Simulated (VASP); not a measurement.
# Si6Sn in VASP: a series of runs

Si6Sn is run at these levels: PBE; tasks: relaxation of cell and atoms, single point.

Everything below comes from runs of VASP 6.6.1. Logs are shortened: lines on timing, memory, paths and dates and some standing lists are left out, and cuts for length are marked.

## Step 1: The cell of the first run

Symmetry: Im-3m, No. 229, cubic system. The conventional cell has a = 6.371 Å, b = 6.371 Å, c = 6.371 Å, α = 90.00°, β = 90.00°, γ = 90.00°. Si (site symmetry 4mm) has 1 Sn at 2.09 Å and 1 Si at 2.20 Å within 2.8 Å. Within 2.8 Å of Sn (site symmetry m-3m) lie 6 Si at 2.09 Å.

The cell was generated, and may not be a known phase.

## Step 2: Relaxation of cell and atoms, PBE

INCAR reads:

```
  PREC = Accurate
  ENCUT = 500
  EDIFF = 1E-7
  ISMEAR = 0
  SIGMA = 0.2
  LREAL = F
  LASPH = T
  NELM = 120
  ALGO = Normal
  ISIF = 3
  LWAVE = F
  LCHARG = F
  GGA = PE
  IBRION = 2
  NSW = 36
  EDIFFG = -0.08
  GGA_COMPAT = F
  NELMIN = 4
```

KPOINTS reads:

```
regular mesh
0
Gamma
  4 4 4
```

POSCAR reads:

```
Si6Sn
1.0
   -3.1852793000      3.1852793000      3.1852793000
    3.1852793000     -3.1852793000      3.1852793000
    3.1852793000      3.1852793000     -3.1852793000
Si Sn
6 1
Direct
    0.0000000000      0.3275801400      0.3275801400
    0.0000000000      0.6724198600      0.6724198600
    0.3275801400      0.0000000000      0.3275801400
    0.6724198600      0.0000000000      0.6724198600
    0.3275801400      0.3275801400      0.0000000000
    0.6724198600      0.6724198600      0.0000000000
    0.0000000000      0.0000000000      0.0000000000
```

Potentials or basis: VASP PAW PBE potentials, release 64 (Si, Sn_d).

The run is started by

```bash
cat potpaw_PBE.64/Si/POTCAR potpaw_PBE.64/Sn_d/POTCAR > POTCAR
mpirun -np 1 vasp_std > vasp.out
```

OUTCAR:

```text
PREC = Accurate
   ENCUT = 500
   EDIFF = 1E-7
   ISMEAR = 0
   LREAL = F
   LASPH = T
   NELM = 120
   ISIF = 3
   GGA = PE
   IBRION = 2
   NSW = 36
   EDIFFG = -0.08
   NELMIN = 4

 ion  position               nearest neighbor table
   1  0.000  0.328  0.328-   7 2.09   2 2.20   5 2.95   3 2.95   4 2.95   6 2.95
   2  0.000  0.672  0.672-   7 2.09   1 2.20   5 2.95   4 2.95   6 2.95   3 2.95
   3  0.328  0.000  0.328-   7 2.09   4 2.20   5 2.95   1 2.95   2 2.95   6 2.95
   4  0.672  0.000  0.672-   7 2.09   3 2.20   2 2.95   5 2.95   6 2.95   1 2.95
   5  0.328  0.328  0.000-   7 2.09   6 2.20   1 2.95   3 2.95   2 2.95   4 2.95
   6  0.672  0.672  0.000-   7 2.09   5 2.20   2 2.95   4 2.95   3 2.95   1 2.95
   7  0.000  0.000  0.000-   1 2.09   2 2.09   3 2.09   4 2.09   5 2.09   6 2.09

  LATTYP: Found a body centered cubic cell.
 ALAT       =     6.3705586000

  Lattice vectors:

 A1 = (  -3.1852793000,   3.1852793000,   3.1852793000)
 A2 = (   3.1852793000,  -3.1852793000,   3.1852793000)
 A3 = (   3.1852793000,   3.1852793000,  -3.1852793000)

Analysis of symmetry for initial positions (statically):
=====================================================================
 Subroutine PRICEL returns:
 Original cell was already a primitive cell.

 Routine SETGRP: Setting up the symmetry group for a
 body centered cubic supercell.

 Subroutine GETGRP returns: Found 48 space group operations
 (whereof 48 operations were pure point group operations)
 out of a pool of 48 trial point group operations.

The static configuration has the point symmetry O_h .

Analysis of symmetry for dynamics (positions and initial velocities):
=====================================================================
 Subroutine PRICEL returns:
 Original cell was already a primitive cell.

 Routine SETGRP: Setting up the symmetry group for a
 body centered cubic supercell.

 Subroutine GETGRP returns: Found 48 space group operations
 (whereof 48 operations were pure point group operations)
 out of a pool of 48 trial point group operations.

The dynamic configuration has the point symmetry O_h .

 Subroutine INISYM returns: Found 48 space group operations
 (whereof 48 operations are pure point group operations),
 and found     1 'primitive' translations

----------------------------------------------------------------------------------------

                                     Primitive cell

  volume of cell :     129.2714

  direct lattice vectors                    reciprocal lattice vectors
    -3.185279300  3.185279300  3.185279300     0.000000000  0.156972106  0.156972106
     3.185279300 -3.185279300  3.185279300     0.156972106  0.000000000  0.156972106
     3.185279300  3.185279300 -3.185279300     0.156972106  0.156972106  0.000000000

  length of vectors
     5.517065584  5.517065584  5.517065584     0.221992081  0.221992081  0.221992081

  position of ions in fractional coordinates (direct lattice)
     0.000000000  0.327580140  0.327580140
     0.000000000  0.672419860  0.672419860
     0.327580140  0.000000000  0.327580140
     0.672419860  0.000000000  0.672419860
     0.327580140  0.327580140  0.000000000
     0.672419860  0.672419860  0.000000000
     0.000000000  0.000000000  0.000000000

  ion indices of the primitive-cell ions
   primitive index   ion index
                 1           1
                 2           2
                 3           3
                 4           4
                 5           5
                 6           6
                 7           7

----------------------------------------------------------------------------------------

 KPOINTS: regular mesh

Automatic generation of k-mesh.
 Grid dimensions read from file:
 generate k-points for:    4    4    4

 Generating k-lattice:

  Cartesian coordinates                     Fractional coordinates (reciprocal lattice)
     0.000000000  0.039243027  0.039243027     0.250000000  0.000000000  0.000000000
     0.039243027  0.000000000  0.039243027     0.000000000  0.250000000  0.000000000
     0.039243027  0.039243027  0.000000000     0.000000000  0.000000000  0.250000000

  Length of vectors
     0.055498020  0.055498020  0.055498020

  Shift w.r.t. Gamma in fractional coordinates (k-lattice)
     0.000000000  0.000000000  0.000000000

 Subroutine IBZKPT returns following result:
 ===========================================

 Found      8 irreducible k-points:

 Following reciprocal coordinates:
            Coordinates               Weight
  0.000000  0.000000  0.000000      1.000000
  0.250000  0.000000  0.000000     12.000000
  0.500000  0.000000  0.000000      6.000000
  0.250000  0.250000  0.000000     24.000000
  0.250000  0.250000  0.250000      2.000000
 -0.250000  0.250000  0.250000      6.000000
  0.500000  0.500000  0.250000     12.000000
  0.500000  0.500000  0.500000      1.000000
   k-points           NKPTS =      8   k-points in BZ     NKDIM =      8   number of bands    NBANDS=     23
   number of dos      NEDOS =    301   number of ions     NIONS =      7
   total plane-waves  NPLWV =  64000
   dimension x,y,z NGX =    40 NGY =   40 NGZ =   40
   dimension x,y,z NGXF=    80 NGYF=   80 NGZF=   80
   ions per type =               6   1
   NGX,Y,Z   is equivalent  to a cutoff of  12.05, 12.05, 12.05 a.u.
   NGXF,Y,Z  is equivalent  to a cutoff of  24.11, 24.11, 24.11 a.u.
 SYSTEM =  unknown system
   PREC   = accura    normal or accurate (medium, high low for compatibility)
   ISTART =      0    job   : 0-new  1-cont  2-samecut
   ICHARG =      2    charge: 1-file 2-atom 10-const
   ISPIN  =      1    spin polarized calculation?
   LNONCOLLINEAR =      F non collinear calculations
   LSORBIT =      F    spin-orbit coupling
   LASPH  =      T    aspherical Exc in radial PAW
   ENCUT  =  500.0 eV  36.75 Ry    6.06 a.u.  10.06 10.06 10.06*2*pi/ulx,y,z
   NELM   =    120;   NELMIN=  4; NELMDL= -5     # of ELM steps
   EDIFF  = 0.1E-06   stopping-criterion for ELM
   LREAL  =      F    real-space projection
   EDIFFG = -.8E-01   stopping-criterion for IOM
   NSW    =     36    number of steps for IOM
   IBRION =      2    ionic relax: 0-MD 1-quasi-New 2-CG
   NFREE  =      1    steps in history (QN), initial steepest desc. (CG)
   ISIF   =      3    stress and relaxation
   ISYM   =      2    0-nonsym 1-usesym 2-fastsym
   POTIM  = 0.5000    time-step for ionic-motion
   TEBEG  =    0.0;   TEEND  =   0.0 temperature during run
   PSTRESS=    0.0 pullay stress
   NELECT =      38.0000    total number of electrons
   NUPDOWN=      -1.0000    fix difference up-down
   EMIN   =  10.00;   EMAX   =-10.00  energy-range for DOS
   EFERMI =   0.00;   METHOD = LEGACY
   ISMEAR =     0;   SIGMA  =   0.20  broadening in eV -4-tet -1-fermi 0-gaus
   EFERMI_NEDOS =   21; number of points for ismear=-14 and -15
   IALGO  =     38    algorithm
   IMIX   =      4    mixing-type and parameters
     AMIX     =   0.40;   BMIX     =  1.00
     AMIX_MAG =   1.60;   BMIX_MAG =  1.00
  volume/ion in A,a.u.               =      18.47       124.62
  Fermi-wavevector in a.u.,A,eV,Ry     =   1.088517  2.056999 16.121122  1.184869
  Thomas-Fermi vector in A             =   2.224700
   LORBIT       =      0    0 simple, 1 ext, 2 COOP (PROOUT), +10 PAW based schemes
   GGA     = PE    functional components
   LHFCALC =     F    Hartree Fock is set to
   AEXX    =    0.0000 exact exchange contribution
   IVDW    =     0    specifies the selected vdW correction
   LEPSILON=     F    determine dielectric tensor
   LRPA    =     F    only Hartree local field effects (RPA)
 conjugate gradient relaxation of ions
 non-spin polarized calculation
 Gauss-broadening in eV      SIGMA  =   0.20
  energy-cutoff  :      500.00
  volume of cell :      129.27
 maximum number of plane-waves:      3352
   NGX = 21   NGY = 21   NGZ = 21

--------------------------------------- Ionic step        1  -------------------------------------------

 number of electron      38.0000013 magnetization

 Free energy of the ion-electron system (eV)
  ---------------------------------------------------
  ext. energy  EPLUGINS =         0.00000000
  ---------------------------------------------------
  free energy    TOTEN  =       -14.25277644 eV

  energy without entropy =      -14.15948847  energy(sigma->0) =      -14.20613246

 E-fermi :   7.8675     XC(G=0): -10.2114

 val. band max:        7.7281217622   @ k =   0.2500   0.2500   0.0000
 cond. band min:       7.8968205467   @ k =   0.2500   0.2500   0.0000
 fundamental gap:      0.1686987846
 Fermi energy:         7.8675045210

 k-point     1 :       0.0000    0.0000    0.0000
  band No.  band energies     occupation
      1     -16.2995      2.00000
      2     -16.2995      2.00000
      3     -15.7145      2.00000
      4     -15.7145      2.00000
      5     -15.7145      2.00000
      6      -7.1133      2.00000
[... 15 lines left out ...]
     22       8.7284      0.00000
     23       8.7284      0.00000

 k-point     2 :       0.2500    0.0000    0.0000
  band No.  band energies     occupation
      1     -16.2995      2.00000
      2     -16.2990      2.00000
      3     -15.7146      2.00000
      4     -15.7143      2.00000
      5     -15.7138      2.00000
      6      -6.9254      2.00000
[... 439 lines left out ...]
 POSITION                                       TOTAL-FORCE (eV/Angst)
 -----------------------------------------------------------------------------------
      2.68164      0.00000      0.00000        -0.119896     -0.000000     -0.000000
      4.85171      0.00000      0.00000         0.119896     -0.000000     -0.000000
      0.00000      2.68164      0.00000         0.000000     -0.119896     -0.000000
      0.00000      4.85171      0.00000         0.000000      0.119896     -0.000000
      0.00000      0.00000      2.68164         0.000000     -0.000000     -0.119896
      0.00000      0.00000      4.85171         0.000000     -0.000000      0.119896
      0.00000      0.00000      0.00000         0.000000     -0.000000     -0.000000
 -----------------------------------------------------------------------------------
    total drift:                               -0.000000     -0.000000      0.000000

  FREE ENERGIE OF THE ION-ELECTRON SYSTEM (eV)
  ---------------------------------------------------
  free  energy   TOTEN  =       -25.4748166878 eV

  energy  without entropy=      -25.3667738554  energy(sigma->0) =      -25.42079527

--------------------------------------- Ionic step        8  -------------------------------------------

 number of electron      38.0000019 magnetization

 Free energy of the ion-electron system (eV)
  ---------------------------------------------------
  ext. energy  EPLUGINS =         0.00000000
  ---------------------------------------------------
  free energy    TOTEN  =       -25.47799207 eV

  energy without entropy =      -25.37227075  energy(sigma->0) =      -25.42513141

 E-fermi :   3.2621     XC(G=0):  -8.2378

 val. band max:        3.2472751445   @ k =   0.0000   0.0000   0.0000
 cond. band min:       3.2645691183   @ k =   0.2500   0.2500   0.0000
 fundamental gap:      0.0172939738
 Fermi energy:         3.2621330058

 k-point     1 :       0.0000    0.0000    0.0000
  band No.  band energies     occupation
      1     -18.6007      2.00000
      2     -18.6007      2.00000
      3     -18.5277      2.00000
      4     -18.5277      2.00000
      5     -18.5277      2.00000
      6      -7.4586      2.00000
[... 15 lines left out ...]
     22       3.2473      1.08367
     23       3.2473      1.08367

 k-point     2 :       0.2500    0.0000    0.0000
  band No.  band energies     occupation
      1     -18.6006      2.00000
      2     -18.6006      2.00000
      3     -18.5276      2.00000
      4     -18.5276      2.00000
      5     -18.5276      2.00000
      6      -7.2422      2.00000
[... 184 lines left out ...]
 VOLUME and BASIS-vectors are now :
 -----------------------------------------------------------------------------
  energy-cutoff  :      500.00
  volume of cell :      212.19
      direct lattice vectors                 reciprocal lattice vectors
    -3.757396822  3.757396822  3.757396822     0.000000000  0.133070853  0.133070853
     3.757396822 -3.757396822  3.757396822     0.133070853  0.000000000  0.133070853
     3.757396822  3.757396822 -3.757396822     0.133070853  0.133070853  0.000000000

 POSITION                                       TOTAL-FORCE (eV/Angst)
 -----------------------------------------------------------------------------------
      2.67171      0.00000      0.00000        -0.077722      0.000000      0.000000
      4.84308      0.00000      0.00000         0.077722      0.000000      0.000000
      0.00000      2.67171      0.00000         0.000000     -0.077722      0.000000
      0.00000      4.84308      0.00000         0.000000      0.077722      0.000000
      0.00000      0.00000      2.67171        -0.000000     -0.000000     -0.077722
      0.00000      0.00000      4.84308         0.000000      0.000000      0.077722
      0.00000      0.00000      0.00000         0.000000      0.000000     -0.000000
 -----------------------------------------------------------------------------------
    total drift:                                0.000000     -0.000000     -0.000000

  FREE ENERGIE OF THE ION-ELECTRON SYSTEM (eV)
  ---------------------------------------------------
  free  energy   TOTEN  =       -25.4779920660 eV

  energy  without entropy=      -25.3722707478  energy(sigma->0) =      -25.42513141

 reached required accuracy - stopping structural energy minimisation
```

Wall time 2.6 min (1 thread of Intel Xeon 8481C, shared host); peak memory 0.25 GiB.

Results:

```
Free energy                           : -25.4780 eV
Relaxed volume                        : 30.31 Å³/atom
Relaxed cell                          : a = 6.508 Å, b = 6.508 Å, c = 6.508 Å, α = 109.47°, β = 109.47°, γ = 109.47°
Space group after relaxing (to 0.1 Å) : Im-3m (No. 229)
Energy gained by relaxing             : 1603.6 meV/atom
Ionic steps                           : 8
Pressure after relaxing               : 0.0 GPa
Largest force after relaxing          : 0.078 eV/Å
```

Forces on the atoms (eV/Å):
```
Si  -0.078  0.000  0.000
Si   0.078  0.000  0.000
Si   0.000 -0.078  0.000
Si   0.000  0.078  0.000
Si   0.000  0.000 -0.078
Si   0.000  0.000  0.078
Sn   0.000  0.000  0.000
```

The path:
| step | energy change (eV) | largest force (eV/Å) | pressure (GPa) | volume (Å³) |
| --- | --- | --- | --- | --- |
| 1 | 0.0000 | 8.5497 | 53.14 | 129.27 |
| 2 | -3.4172 | 13.5694 | 9.06 | 281.08 |
| 3 | -9.7305 | 4.6413 | 10.07 | 186.99 |
| 4 | -9.7625 | 1.4545 | -4.92 | 260.66 |
| 5 | -11.2136 | 0.1081 | -0.80 | 216.46 |
| 6 | -11.2210 | 0.0342 | -0.43 | 214.75 |
| 7 | -11.2220 | 0.1199 | -0.20 | 213.76 |
| 8 | -11.2252 | 0.0777 | -0.04 | 212.19 |

Final structure:
```xyz
7
Lattice="-3.7574 3.7574 3.7574 3.7574 -3.7574 3.7574 3.7574 3.7574 -3.7574" Properties=species:S:1:pos:R:3 pbc="T T T"
Si    2.6717    0.0000    0.0000
Si    4.8431    0.0000    0.0000
Si    0.0000    2.6717    0.0000
Si    0.0000    4.8431    0.0000
Si    0.0000    0.0000    2.6717
Si    0.0000    0.0000    4.8431
Sn    0.0000    0.0000    0.0000
```

Caveat: the volume moved by over 15 % at a fixed basis, so the end points are rough; the highest band is partly filled, so the run has too few bands; spin-orbit coupling is left out, which moves the levels of the heavy elements; the relaxation stopped at a loose force limit of 0.08 eV/Å, so its end isn't a converged minimum.

## Step 3: Single point, PBE

This run uses another cell than the first one, of 30.08 Å³/atom.

INCAR reads:

```
SYSTEM = Si6Sn
PREC = Accurate
ENCUT = 500
EDIFF = 1E-6
ISMEAR = 0
SIGMA = 0.2
LREAL = .FALSE.
LASPH = .TRUE.
NELM = 120
ALGO = Normal
ISIF = 2
LWAVE = .FALSE.
LCHARG = .TRUE.
GGA = PE
LELF = .TRUE.
LVHAR = .TRUE.
NBANDS = 28
GGA_COMPAT = .FALSE.
```

KPOINTS reads:

```
Automatic mesh
0
G
  4 4 4
  0 0 0
```

POSCAR reads:

```
Si6Sn
1.0
   -3.7487089488      3.7487089488      3.7458197897
    3.7487089488     -3.7487089488      3.7458197897
    3.7487089488      3.7487089488     -3.7458197897
Si Sn
6 1
Direct
    0.0000000000      0.6448252125      0.6448252125
    0.0000000000      0.3551747875      0.3551747875
    0.6448663170      0.6448663170      0.0000000000
    0.3551336830      0.3551336830      0.0000000000
    0.6448252125      0.0000000000      0.6448252125
    0.3551747875      0.0000000000      0.3551747875
    0.0000000000      0.0000000000      0.0000000000
```

Potentials or basis: VASP PAW PBE potentials, release 64 (Si, Sn_d).

The run is started by

```bash
cat potpaw_PBE.64/Si/POTCAR potpaw_PBE.64/Sn_d/POTCAR > POTCAR
mpirun -np 1 vasp_std > vasp.out
```

Run time: 73 s. Hardware: 1 thread of Intel Xeon (Emerald Rapids), shared host; peak memory 0.35 GiB.

Results (log left out):

- Free energy: -25.4909 eV
- Pressure: 0.2 GPa
- Largest force: 0.051 eV/Å
- Band gap on the k mesh: zero (bands 19 and 20 overlap by 1.04 eV)

Forces in eV/Å, atoms in the order of the input:
```
Si   0.050  0.000  0.000
Si  -0.050  0.000  0.000
Si   0.000  0.000  0.051
Si   0.000  0.000 -0.051
Si   0.000  0.050  0.000
Si   0.000 -0.050  0.000
Sn   0.000  0.000  0.000
```

Levels at points of the mesh, in eV from the Fermi level:
```tsv
k point	band 17	band 18	band 19	band 20	band 21	band 22
(0.00, 0.00, 0.00)	-0.65	-0.60	-0.60	-0.60	-0.01	-0.01
(0.50, 0.00, 0.00)	-0.98	-0.95	-0.48	0.38	0.45	0.72
(0.50, 0.50, 0.00)	-0.98	-0.95	-0.48	0.38	0.46	0.73
(0.50, 0.50, 0.50)	-0.61	0.34	0.34	0.34	0.90	0.90
```

Caveat: spin-orbit coupling is left out, which moves the levels of the heavy elements.

## Step 4: Single point, PBE

This run uses another cell than the first one, of 21.39 Å³/atom.

INCAR reads:

```
ALGO     = Normal         # electronic algorithm
EDIFF    = 1E-6           # SCF threshold, eV
ENCUT    = 500            # plane-wave cutoff, eV
GGA      = PE             # functional
GGA_COMPAT= False        
ISIF     = 2              # what is computed and relaxed
ISMEAR   = 0              # smearing method
LASPH    = True           # aspherical terms in the spheres
LCHARG   = False          # write CHGCAR
LREAL    = False          # projectors in reciprocal space
LWAVE    = False          # write WAVECAR
NBANDS   = 28             # bands
NELM     = 120            # most SCF steps
PREC     = Accurate       # precision mode
SIGMA    = 0.2            # smearing width, eV
```

KPOINTS reads:

```
k-points
0
Gamma
  4 4 4
```

POSCAR reads:

```
Si6Sn
1.0
   -3.3452683306      3.3452683306      3.3452683306
    3.3452683306     -3.3452683306      3.3452683306
    3.3452683306      3.3452683306     -3.3452683306
Si Sn
6 1
Direct
    0.5000000000      0.2461523318      0.7461523318
    0.5000000000      0.7538476682      0.2538476682
    0.7461523318      0.5000000000      0.2461523318
    0.2538476682      0.5000000000      0.7538476682
    0.2461523318      0.7461523318      0.5000000000
    0.7538476682      0.2538476682      0.5000000000
    0.0000000000      0.0000000000      0.0000000000
```

The run is started by

```bash
cat potpaw_PBE.64/Si/POTCAR potpaw_PBE.64/Sn_d/POTCAR > POTCAR
mpirun -np 1 vasp_std > vasp.out
```

Run time: 36 s. Hardware: 1 thread of Intel Xeon 8481C, shared host; peak memory 0.25 GiB.

The run converged. Its results:

```yaml
Free_energy: -34.1501 eV
Pressure: 0.0 GPa
Largest_force: 0.063 eV/Å
Band_gap_on_the_k_mesh: zero (bands 19 and 20 overlap by 0.57 eV)
```

Forces in eV/Å, atoms in the order of the input:
```
Si   0.063  0.000  0.000
Si  -0.063  0.000  0.000
Si   0.000  0.063  0.000
Si   0.000 -0.063  0.000
Si   0.000  0.000  0.063
Si   0.000  0.000 -0.063
Sn   0.000  0.000  0.000
```

Levels at points of the mesh, in eV from the Fermi level:
```csv
k point,band 16,band 17,band 18,band 19,band 20,band 21,band 22,band 23
"(0.00, 0.00, 0.00)",-2.97,-2.97,-2.97,0.07,0.07,0.07,2.39,2.39
"(0.50, 0.00, 0.00)",-1.94,-1.56,-0.89,-0.23,0.34,0.56,1.31,2.21
"(0.50, 0.50, 0.50)",-1.34,-1.34,-1.34,-0.16,-0.16,-0.16,2.97,3.07
```

Caveat: semilocal functionals underestimate gaps, and a narrow one can read as zero; spin-orbit coupling is left out, which moves the levels of the heavy elements.

(Part 1 of 2 ends here.)

The gap in the log of VASP goes by the Fermi energy; the results here count the filled bands.